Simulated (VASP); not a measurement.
# CdSiAg2Te4 (I-4) in VASP: notebook, part 2 of 2

VASP 6.6.1. The steps go on from the part before.

## (4) Single point, PBE

This run uses another cell than the first one, of 31.63 Å³/atom.

The input, INCAR:

```
SYSTEM = CdSiAg2Te4
PREC = Accurate
ENCUT = 520
EDIFF = 1E-6
ISMEAR = 0
SIGMA = 0.01
LREAL = .FALSE.
LASPH = .TRUE.
NELM = 100
ALGO = Normal
ISIF = 2
LWAVE = .FALSE.
LCHARG = .FALSE.
GGA = PE
NBANDS = 41
```

The input, KPOINTS:

```
Automatic mesh
0
G
  6 6 6
  0 0 0
```

The input, POSCAR:

```
CdSiAg2Te4
1.0
   -3.2001545453      3.2001545453      6.1763404346
    3.2001545453     -3.2001545453      6.1763404346
    3.2001545453      3.2001545453     -6.1763404346
Ag Cd Si Te
2 1 1 4
Direct
    0.0000000000      0.0000000000      0.0000000000
    0.7500000000      0.2500000000      0.5000000000
    0.2500000000      0.7500000000      0.5000000000
    0.5000000000      0.5000000000      0.0000000000
    0.1483411046      0.6099192253      0.9922274374
    0.3900807747      0.3823082121      0.5384218793
    0.6176917879      0.1561136672      0.0077725626
    0.8438863328      0.8516588954      0.4615781207
```

Potentials or basis: VASP PAW PBE potentials, release 64 (Ag, Cd, Si, Te).

Run with:

```bash
> cat potpaw_PBE.64/Ag/POTCAR potpaw_PBE.64/Cd/POTCAR potpaw_PBE.64/Si/POTCAR potpaw_PBE.64/Te/POTCAR > POTCAR
> mpirun -np 1 vasp_std > vasp.out
```

OUTCAR:

```text
SYSTEM = CdSiAg2Te4
   PREC = Accurate
   ENCUT = 520
   EDIFF = 1E-6
   ISMEAR = 0
   LREAL = .FALSE.
   LASPH = .TRUE.
   NELM = 100
   ISIF = 2
   GGA = PE

 ion  position               nearest neighbor table
   1  0.000  0.000  0.000-   6 2.83   5 2.83   7 2.83   8 2.83
   2  0.750  0.250  0.500-   8 2.77   6 2.77   7 2.77   5 2.77
   3  0.250  0.750  0.500-   6 2.83   5 2.83   8 2.83   7 2.83
   4  0.500  0.500  0.000-   8 2.54   7 2.54   6 2.54   5 2.54
   5  0.148  0.610  0.992-   4 2.54   2 2.77   3 2.83   1 2.83
   6  0.390  0.382  0.538-   4 2.54   2 2.77   3 2.83   1 2.83
   7  0.618  0.156  0.008-   4 2.54   2 2.77   3 2.83   1 2.83
   8  0.844  0.852  0.462-   4 2.54   2 2.77   3 2.83   1 2.83
[... 1270 lines left out ...]
  in kB       11.1678526     11.1678526     11.2324245      0.0000005      0.0000000      0.0000000
  external PRESSURE =      11.1893766 kB  Pullay stress =       0.0000000 kB

 VOLUME and BASIS-vectors are now :
 -----------------------------------------------------------------------------
  energy-cutoff  :      520.00
  volume of cell :      253.01
      direct lattice vectors                 reciprocal lattice vectors
    -3.200154545  3.200154545  6.176340435     0.000000000  0.156242454  0.080954087
     3.200154545 -3.200154545  6.176340435     0.156242454  0.000000000  0.080954087
     3.200154545  3.200154545 -6.176340435     0.156242454  0.156242454  0.000000000

 POSITION                                       TOTAL-FORCE (eV/Angst)
 -----------------------------------------------------------------------------------
      0.00000      0.00000      0.00000         0.000000      0.000000     -0.000000
      0.00000      3.20015      3.08817         0.000000      0.000000     -0.000000
      3.20015      0.00000      3.08817         0.000000     -0.000000     -0.000000
      0.00000      0.00000      6.17634         0.000000      0.000000     -0.000000
      4.65240      1.69816     -1.44506         0.047611     -0.128711     -0.034817
      1.69816      1.74791      1.44506        -0.128711     -0.047611      0.034817
     -1.45225      1.50199      4.73128        -0.047611      0.128711     -0.034817
      1.50199      1.45225      7.62140         0.128711      0.047611      0.034817
 -----------------------------------------------------------------------------------
    total drift:                               -0.000001     -0.000002     -0.000002

  FREE ENERGIE OF THE ION-ELECTRON SYSTEM (eV)
  ---------------------------------------------------
  free  energy   TOTEN  =       -25.6148673580 eV

  energy  without entropy=      -25.6148673580  energy(sigma->0) =      -25.61486736
```

OSZICAR:

```text
N       E                     dE             d eps       ncg     rms          rms(c)
DAV:   1     0.343729323537E+03    0.34373E+03   -0.25968E+04  2952   0.129E+03
DAV:   2    -0.539934554190E+01   -0.34913E+03   -0.33259E+03  3363   0.263E+02
DAV:   3    -0.259130025651E+02   -0.20514E+02   -0.20279E+02  3527   0.620E+01
DAV:   4    -0.262994206713E+02   -0.38642E+00   -0.38592E+00  3668   0.830E+00
DAV:   5    -0.263049696902E+02   -0.55490E-02   -0.55471E-02  3550   0.110E+00    0.121E+01
DAV:   6    -0.256405123821E+02    0.66446E+00   -0.20678E+00  3164   0.141E+01    0.872E+00
DAV:   7    -0.256164427720E+02    0.24070E-01   -0.71348E-01  3387   0.373E+00    0.399E+00
DAV:   8    -0.256143291768E+02    0.21136E-02   -0.42991E-02  3474   0.141E+00    0.110E+00
DAV:   9    -0.256143388161E+02   -0.96393E-05   -0.68325E-03  3407   0.563E-01    0.407E-01
DAV:  10    -0.256147303265E+02   -0.39151E-03   -0.19277E-03  3638   0.218E-01    0.892E-02
DAV:  11    -0.256148404059E+02   -0.11008E-03   -0.32788E-04  3280   0.104E-01    0.565E-02
DAV:  12    -0.256148382947E+02    0.21113E-05   -0.27831E-05  3492   0.388E-02    0.283E-02
DAV:  13    -0.256148673277E+02   -0.29033E-04   -0.49397E-05  3016   0.322E-02    0.766E-03
DAV:  14    -0.256148673580E+02   -0.30388E-07   -0.15767E-06  2643   0.122E-02
   1 F= -.25614867E+02 E0= -.25614867E+02  d E =-.236064E-12
```

stdout:

```text
POSCAR found type information on POSCAR AgCdSiTe
 POSCAR found :  4 types and       8 ions
 scaLAPACK will be used
 LDA part: xc-table for (Slater+PW92), standard interpolation
 POSCAR, INCAR and KPOINTS ok, starting setup
 FFT: planning ... GRIDC
 FFT: planning ... GRID_SOFT
 FFT: planning ... GRID
 WAVECAR not read
 entering main loop
```

Run time: 19 min. Hardware: 1 thread of Oxide Virtual Turin-like, shared host; peak memory 0.71 GiB.

Results:

* Free energy: -25.6149 eV
* Pressure: 1.1 GPa
* Largest force: 0.142 eV/Å
* Band gap on the k mesh: 0.60 eV

Forces in eV/Å, atoms in the order of the input:
```
Ag   0.000  0.000  0.000
Ag   0.000  0.000  0.000
Cd   0.000  0.000  0.000
Si   0.000  0.000  0.000
Te   0.048 -0.129 -0.035
Te  -0.129 -0.048  0.035
Te  -0.048  0.129 -0.035
Te   0.129  0.048  0.035
```

Caveat: semilocal functionals underestimate gaps, and a narrow one can read as zero; spin-orbit coupling is left out, which moves the levels of the heavy elements.

## (5) Single point, PBE

This run uses another cell than the first one, of 32.41 Å³/atom.

The input, INCAR:

```
SYSTEM = CdSiAg2Te4
ALGO = Normal ; EDIFF = 1E-6
ENCUT = 520 ; GGA = PE
ISIF = 2 ; ISMEAR = 0
LASPH = .True. ; LCHARG = .False.
LREAL = .False. ; LWAVE = .False.
NBANDS = 41 ; NELM = 100
PREC = Accurate ; SIGMA = 0.01
```

The input, KPOINTS:

```
k-points
0
Gamma
  6 6 6
  0 0 0
```

The input, POSCAR:

```
CdSiAg2Te4
1.0
   -3.2190985479      3.2190985479      6.2547830113
    3.2190985479     -3.2190985479      6.2547830113
    3.2190985479      3.2190985479     -6.2547830113
Ag Cd Si Te
2 1 1 4
Direct
    0.0000000000      0.0000000000      0.0000000000
    0.7500000000      0.2500000000      0.5000000000
    0.2500000000      0.7500000000      0.5000000000
    0.5000000000      0.5000000000      0.0000000000
    0.1469586647      0.6102277191      0.9909242763
    0.3897722809      0.3806965572      0.5367309456
    0.6193034428      0.1560343884      0.0090757237
    0.8439656116      0.8530413353      0.4632690544
```

Run with:

```bash
> cat potpaw_PBE.64/Ag/POTCAR potpaw_PBE.64/Cd/POTCAR potpaw_PBE.64/Si/POTCAR potpaw_PBE.64/Te/POTCAR > POTCAR
> mpirun -np 1 vasp_std > vasp.out
```

Run time: 20 min. Hardware: 1 thread of Oxide Virtual Turin-like, shared host; peak memory 0.72 GiB.

The run converged. Its results:

| Property | Result |
| --- | --- |
| Free energy | -25.6396 eV |
| Pressure | 0.0 GPa |
| Largest force | 0.020 eV/Å |
| Band gap on the k mesh | 0.49 eV |

Forces in eV/Å, atoms in the order of the input:
```
Ag   0.000  0.000  0.000
Ag   0.000  0.000  0.000
Cd   0.000  0.000  0.000
Si   0.000  0.000  0.000
Te  -0.002 -0.019 -0.003
Te  -0.019  0.002  0.003
Te   0.002  0.019 -0.003
Te   0.019 -0.002  0.003
```

Levels at points of the mesh, in eV from the valence-band top:
```csv
k point,band 28,band 29,band 30,band 31,band 32,band 33,band 34,band 35
"(0.00, 0.00, 0.00)",-1.56,-0.03,-0.03,0.00,0.49,2.00,2.36,3.15
"(0.50, 0.00, 0.00)",-1.30,-1.06,-0.95,-0.30,1.85,2.32,2.76,3.67
"(0.50, 0.50, 0.00)",-0.92,-0.66,-0.25,-0.25,0.96,1.62,2.08,3.51
"(0.50, 0.50, 0.50)",-1.06,-1.06,-0.82,-0.82,1.62,2.24,2.36,2.36
```

Caveat: semilocal functionals underestimate gaps, and a narrow one can read as zero; spin-orbit coupling is left out, which moves the levels of the heavy elements.

## (6) The runs side by side

| cell | gap on the mesh (eV) | pressure (GPa) | largest force (eV/Å) |
| --- | --- | --- | --- |
| a = 7.578 Å, angles 130.8, 130.8, 72.1°, 8 atoms, atomic positions A | 0.72 | 3.0 | 0.18 |
| a = 7.658 Å, angles 130.8, 130.8, 72.1°, 8 atoms, atomic positions A | 0.60 | 1.4 | 0.10 |
| a = 7.657 Å, angles 130.6, 130.6, 72.5°, 8 atoms, atomic positions B | 0.60 | 1.1 | 0.14 |
| a = 7.736 Å, angles 130.8, 130.8, 72.1°, 8 atoms, atomic positions A | 0.49 | 0.0 | 0.02 |

Alike in all rows: task single point; level PBE; potentials or basis VASP PAW PBE potentials, release 64 (Ag, Cd, Si, Te); no spin polarisation; k mesh 6 × 6 × 6; cutoff (eV) 520; smearing gaussian 0.01 eV.

Caveats: semilocal functionals underestimate gaps, and a narrow one can read as zero; spin-orbit coupling is left out, which moves the levels of the heavy elements.

Total energies depend on the potentials used, so only differences within one code and one set of settings carry meaning.
